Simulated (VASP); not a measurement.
# ZnSe3 (Cmmm) in VASP: relaxation of cell and atoms with PBE

Aim: the relaxation of cell and atoms of ZnSe3 with PBE.

Program: VASP 6.6.1. These are calculated values, not measurements. Logs are shortened: lines on timing, memory, paths and dates and some standing lists are left out, and cuts for length are marked.

### Step 1. The cell of the first run

Symmetry: Cmmm, No. 65, orthorhombic system. The conventional cell has a = 5.299 Å, b = 10.224 Å, c = 3.726 Å, α = 90.00°, β = 90.00°, γ = 90.00°. Zn (site symmetry mmm) has 4 Se at 2.53 to 2.65 Å within 3.3 Å. Within 3.3 Å of Se (site symmetry m2m) lie 1 Zn at 2.53 Å and 3 Se at 2.58 to 2.65 Å. Se (site symmetry mmm) has 2 Se at 2.58 Å and 2 Zn at 2.65 Å within 3.4 Å.

The cell was generated, and may not be a known phase.

### Step 2. Relaxation of cell and atoms, PBE

INCAR reads:

```
SYSTEM = ZnSe3
PREC = Accurate
ENCUT = 500
EDIFF = 1E-7
ISMEAR = 0
SIGMA = 0.1
LREAL = .FALSE.
LASPH = .TRUE.
NELM = 120
ALGO = Normal
ISIF = 3
LWAVE = .FALSE.
LCHARG = .FALSE.
GGA = PE
IBRION = 2
NSW = 100
EDIFFG = -0.01
GGA_COMPAT = .FALSE.
NELMIN = 4
```

KPOINTS reads:

```
Automatic mesh
0
G
  10 10 12
  0 0 0
```

POSCAR reads:

```
ZnSe3
1.0
    2.6496711494     -5.1117801699      0.0000000000
    2.6496711494      5.1117801699      0.0000000000
    0.0000000000      0.0000000000      3.7263223694
Zn Se
1 3
Direct
    0.5000000000      0.5000000000      0.5000000000
    0.2526157371      0.7473842629      0.5000000000
    0.7473842629      0.2526157371      0.5000000000
    0.0000000000      0.0000000000      0.5000000000
```

Potentials or basis: VASP PAW PBE potentials, release 64 (Zn, Se).

The run is started by

```sh
cat potpaw_PBE.64/Zn/POTCAR potpaw_PBE.64/Se/POTCAR > POTCAR
mpirun -np 1 vasp_std > vasp.out
```

OUTCAR:

```text
SYSTEM = ZnSe3
   PREC = Accurate
   ENCUT = 500
   EDIFF = 1E-7
   ISMEAR = 0
   LREAL = .FALSE.
   LASPH = .TRUE.
   NELM = 120
   ISIF = 3
   GGA = PE
   IBRION = 2
   NSW = 100
   EDIFFG = -0.01
   NELMIN = 4

 ion  position               nearest neighbor table
   1  0.500  0.500  0.500-   2 2.53   3 2.53   4 2.65   4 2.65
   2  0.253  0.747  0.500-   1 2.53   4 2.58   3 2.65   3 2.65
   3  0.747  0.253  0.500-   1 2.53   4 2.58   2 2.65   2 2.65
   4  0.000  0.000  0.500-   2 2.58   3 2.58   1 2.65   1 2.65

  LATTYP: Found a base centered orthorhombic cell.
 ALAT       =     5.2993422988
 B/A-ratio  =     1.9292130539
 C/A-ratio  =     0.7031669515

  Lattice vectors:

 A1 = (   2.6496711494,  -5.1117801699,   0.0000000000)
 A2 = (   2.6496711494,   5.1117801699,   0.0000000000)
 A3 = (   0.0000000000,   0.0000000000,   3.7263223694)

Analysis of symmetry for initial positions (statically):
=====================================================================
 Subroutine PRICEL returns:
 Original cell was already a primitive cell.

 Routine SETGRP: Setting up the symmetry group for a
 base centered orthorhombic supercell.

 Subroutine GETGRP returns: Found  8 space group operations
 (whereof  8 operations were pure point group operations)
 out of a pool of  8 trial point group operations.

The static configuration has the point symmetry D_2h.

Analysis of symmetry for dynamics (positions and initial velocities):
=====================================================================
 Subroutine PRICEL returns:
 Original cell was already a primitive cell.

 Routine SETGRP: Setting up the symmetry group for a
 base centered orthorhombic supercell.

 Subroutine GETGRP returns: Found  8 space group operations
 (whereof  8 operations were pure point group operations)
 out of a pool of  8 trial point group operations.

The dynamic configuration has the point symmetry D_2h.

 Subroutine INISYM returns: Found  8 space group operations
 (whereof  8 operations are pure point group operations),
 and found     1 'primitive' translations

----------------------------------------------------------------------------------------

                                     Primitive cell

  volume of cell :     100.9426

  direct lattice vectors                    reciprocal lattice vectors
     2.649671149 -5.111780170  0.000000000     0.188702662 -0.097813283  0.000000000
     2.649671149  5.111780170  0.000000000     0.188702662  0.097813283  0.000000000
     0.000000000  0.000000000  3.726322369     0.000000000  0.000000000  0.268361108

  length of vectors
     5.757695173  5.757695173  3.726322369     0.212546779  0.212546779  0.268361108

  position of ions in fractional coordinates (direct lattice)
     0.500000000  0.500000000  0.500000000
     0.252615737  0.747384263  0.500000000
     0.747384263  0.252615737  0.500000000
     0.000000000  0.000000000  0.500000000

  ion indices of the primitive-cell ions
   primitive index   ion index
                 1           1
                 2           2
                 3           3
                 4           4

----------------------------------------------------------------------------------------

 KPOINTS: Automatic mesh

Automatic generation of k-mesh.
 Grid dimensions read from file:
 generate k-points for:   10   10   12

 Generating k-lattice:

  Cartesian coordinates                     Fractional coordinates (reciprocal lattice)
     0.018870266 -0.009781328  0.000000000     0.100000000  0.000000000  0.000000000
     0.018870266  0.009781328  0.000000000     0.000000000  0.100000000  0.000000000
     0.000000000  0.000000000  0.022363426     0.000000000  0.000000000  0.083333333

  Length of vectors
     0.021254678  0.021254678  0.022363426

  Shift w.r.t. Gamma in fractional coordinates (k-lattice)
     0.000000000  0.000000000  0.000000000

 Subroutine IBZKPT returns following result:
 ===========================================

 Found    217 irreducible k-points:

 Following reciprocal coordinates:
            Coordinates               Weight
  0.000000  0.000000  0.000000      1.000000
  0.100000 -0.000000  0.000000      4.000000
  0.200000 -0.000000  0.000000      4.000000
  0.300000  0.000000  0.000000      4.000000
  0.400000 -0.000000  0.000000      4.000000
  0.500000  0.000000  0.000000      2.000000
[... 16 lines left out ...]
  0.300000  0.300000  0.000000      2.000000
  0.400000  0.300000  0.000000      4.000000
 [... further k-points ...]
   k-points           NKPTS =    217   k-points in BZ     NKDIM =    217   number of bands    NBANDS=     19
   number of dos      NEDOS =    301   number of ions     NIONS =      4
   total plane-waves  NPLWV =  49392
   dimension x,y,z NGX =    42 NGY =   42 NGZ =   28
   dimension x,y,z NGXF=    84 NGYF=   84 NGZF=   56
   ions per type =               1   3
   NGX,Y,Z   is equivalent  to a cutoff of  12.13, 12.13, 12.49 a.u.
   NGXF,Y,Z  is equivalent  to a cutoff of  24.25, 24.25, 24.98 a.u.
 SYSTEM =  ZnSe3
   PREC   = accura    normal or accurate (medium, high low for compatibility)
   ISTART =      0    job   : 0-new  1-cont  2-samecut
   ICHARG =      2    charge: 1-file 2-atom 10-const
   ISPIN  =      1    spin polarized calculation?
   LNONCOLLINEAR =      F non collinear calculations
   LSORBIT =      F    spin-orbit coupling
   LASPH  =      T    aspherical Exc in radial PAW
   ENCUT  =  500.0 eV  36.75 Ry    6.06 a.u.  10.50 10.50  6.79*2*pi/ulx,y,z
   NELM   =    120;   NELMIN=  4; NELMDL= -5     # of ELM steps
   EDIFF  = 0.1E-06   stopping-criterion for ELM
   LREAL  =      F    real-space projection
   EDIFFG = -.1E-01   stopping-criterion for IOM
   NSW    =    100    number of steps for IOM
   IBRION =      2    ionic relax: 0-MD 1-quasi-New 2-CG
   NFREE  =      1    steps in history (QN), initial steepest desc. (CG)
   ISIF   =      3    stress and relaxation
   ISYM   =      2    0-nonsym 1-usesym 2-fastsym
   POTIM  = 0.5000    time-step for ionic-motion
   TEBEG  =    0.0;   TEEND  =   0.0 temperature during run
   PSTRESS=    0.0 pullay stress
   NELECT =      30.0000    total number of electrons
   NUPDOWN=      -1.0000    fix difference up-down
   EMIN   =  10.00;   EMAX   =-10.00  energy-range for DOS
   EFERMI =   0.00;   METHOD = LEGACY
   ISMEAR =     0;   SIGMA  =   0.10  broadening in eV -4-tet -1-fermi 0-gaus
   EFERMI_NEDOS =   21; number of points for ismear=-14 and -15
   IALGO  =     38    algorithm
   IMIX   =      4    mixing-type and parameters
     AMIX     =   0.40;   BMIX     =  1.00
     AMIX_MAG =   1.60;   BMIX_MAG =  1.00
  volume/ion in A,a.u.               =      25.24       170.30
  Fermi-wavevector in a.u.,A,eV,Ry     =   1.092506  2.064536 16.239489  1.193569
  Thomas-Fermi vector in A             =   2.228773
   LORBIT       =      0    0 simple, 1 ext, 2 COOP (PROOUT), +10 PAW based schemes
   GGA     = PE    functional components
   LHFCALC =     F    Hartree Fock is set to
   AEXX    =    0.0000 exact exchange contribution
   IVDW    =     0    specifies the selected vdW correction
   LEPSILON=     F    determine dielectric tensor
   LRPA    =     F    only Hartree local field effects (RPA)
 conjugate gradient relaxation of ions
 non-spin polarized calculation
 Gauss-broadening in eV      SIGMA  =   0.10
  energy-cutoff  :      500.00
  volume of cell :      100.94
 maximum number of plane-waves:      2584
 NGX is ok and might be reduce to    42

--------------------------------------- Ionic step        1  -------------------------------------------

 number of electron      30.0000009 magnetization

 Free energy of the ion-electron system (eV)
  ---------------------------------------------------
  ext. energy  EPLUGINS =         0.00000000
  ---------------------------------------------------
  free energy    TOTEN  =       -11.33994437 eV

  energy without entropy =      -11.32854511  energy(sigma->0) =      -11.33424474

------------------------ aborting loop because EDIFF is reached ----------------------------------------

  FORCE on cell =-STRESS in cart. coord.  units (eV):
  Direction    XX          YY          ZZ          XY          YZ          ZX
  --------------------------------------------------------------------------------------
  -------------------------------------------------------------------------------------
  Total       -0.7434734      1.2531222     -0.2795711     -0.0000000      0.0000000      0.0000000
  in kB      -11.8005289     19.8897551     -4.4373969     -0.0000000      0.0000000      0.0000000
  external PRESSURE =       1.2172764 kB  Pullay stress =       0.0000000 kB
[... 95 lines left out ...]
  FREE ENERGIE OF THE ION-ELECTRON SYSTEM (eV)
  ---------------------------------------------------
  free  energy   TOTEN  =       -11.3595853733 eV

  energy  without entropy=      -11.3501688219  energy(sigma->0) =      -11.35487710

[... ionic steps 4 to 8 ...]

--------------------------------------- Ionic step        9  -------------------------------------------

 number of electron      30.0000022 magnetization

------------------------ aborting loop because EDIFF is reached ----------------------------------------

  FORCE on cell =-STRESS in cart. coord.  units (eV):
  Direction    XX          YY          ZZ          XY          YZ          ZX
  --------------------------------------------------------------------------------------
  -------------------------------------------------------------------------------------
  Total       -0.0410407     -0.0085083      0.0123254     -0.0000000      0.0000000      0.0000000
  in kB       -0.6547807     -0.1357450      0.1966440     -0.0000000      0.0000000      0.0000000
  external PRESSURE =      -0.1979605 kB  Pullay stress =       0.0000000 kB
[... 61 lines left out ...]
  energy  without entropy=      -11.3534626710  energy(sigma->0) =      -11.35800683

--------------------------------------- Ionic step       11  -------------------------------------------

 number of electron      30.0000022 magnetization

 Free energy of the ion-electron system (eV)
  ---------------------------------------------------
  ext. energy  EPLUGINS =         0.00000000
  ---------------------------------------------------
  free energy    TOTEN  =       -11.36256784 eV

  energy without entropy =      -11.35353351  energy(sigma->0) =      -11.35805068

 E-fermi :   2.5038     XC(G=0):  -9.1262

 val. band max:        2.5015388394   @ k =   0.4000  -0.0000   0.0833
 cond. band min:       2.5075329018   @ k =   0.5000   0.1000   0.0000
 fundamental gap:      0.0059940624
 Fermi energy:         2.5037859107

 k-point     1 :       0.0000    0.0000    0.0000
  band No.  band energies     occupation
      1     -12.7152      2.00000
      2      -9.8689      2.00000
      3      -8.8884      2.00000
      4      -4.7812      2.00000
      5      -4.7097      2.00000
      6      -4.5931      2.00000
[... 11 lines left out ...]
     18       7.2387      0.00000
     19       7.2552      0.00000
[... 489 lines left out ...]
      3      -9.4506      2.00000
      4      -4.8573      2.00000
      5      -4.7120      2.00000
      6      -4.6366      2.00000
[... 11 lines left out ...]
     18       4.4585      0.00000
     19       8.2350      0.00000

 [... further k-points ...]
[... 5 lines left out ...]
  --------------------------------------------------------------------------------------
  -------------------------------------------------------------------------------------
  Total        0.0100838      0.0019134      0.0164766      0.0000000      0.0000000      0.0000000
  in kB        0.1609305      0.0305364      0.2629556      0.0000000      0.0000000      0.0000000
  external PRESSURE =       0.1514742 kB  Pullay stress =       0.0000000 kB
[... 19 lines left out ...]
  FREE ENERGIE OF THE ION-ELECTRON SYSTEM (eV)
  ---------------------------------------------------
  free  energy   TOTEN  =       -11.3625678446 eV

  energy  without entropy=      -11.3535335107  energy(sigma->0) =      -11.35805068

 reached required accuracy - stopping structural energy minimisation
```

Run time: 31 min. Hardware: 1 thread of Intel Xeon Platinum 8488C (Sapphire Rapids), shared host; peak memory 0.52 GiB.

What came out:

```
Free energy                           : -11.3626 eV
Relaxed volume                        : 25.10 Å³/atom
Relaxed cell                          : a = 5.817 Å, b = 5.817 Å, c = 3.712 Å, α = 90.00°, β = 90.00°, γ = 126.93°
Space group after relaxing (to 0.1 Å) : Cmmm (No. 65)
Energy gained by relaxing             : 5.7 meV/atom
Ionic steps                           : 11
Pressure after relaxing               : 0.0 GPa
Band gap on the k mesh                : zero (bands 15 and 16 overlap by 2.13 eV)
```

Forces in eV/Å, atoms in the order of the input:
```
Zn   0.000  0.000  0.000
Se   0.000  0.003  0.000
Se   0.000 -0.003  0.000
Se   0.000  0.000  0.000
```

Step by step:
```tsv
step	energy change (eV)	largest force (eV/Å)	pressure (GPa)	volume (Å³)
1	0.0000	0.1511	0.12	100.94
2	-0.0185	0.0597	-0.45	101.21
3	-0.0196	0.0336	-0.58	101.28
4	-0.0220	0.0395	0.25	99.93
5	-0.0223	0.0367	0.02	100.29
6	-0.0223	0.0367	0.00	100.31
7	-0.0225	0.0262	0.01	100.32
8	-0.0226	0.0081	0.03	100.33
9	-0.0226	0.0013	-0.02	100.42
10	-0.0226	0.0017	-0.03	100.43
11	-0.0226	0.0028	0.02	100.39
```

Final structure:
```
CELL_PARAMETERS angstrom
2.59855 -5.20399 0.00000
2.59855 5.20399 0.00000
0.00000 0.00000 3.71193
ATOMIC_POSITIONS crystal
Zn 0.50000 0.50000 0.50000
Se 0.25442 0.74558 0.50000
Se 0.74558 0.25442 0.50000
Se 0.00000 0.00000 0.50000
```
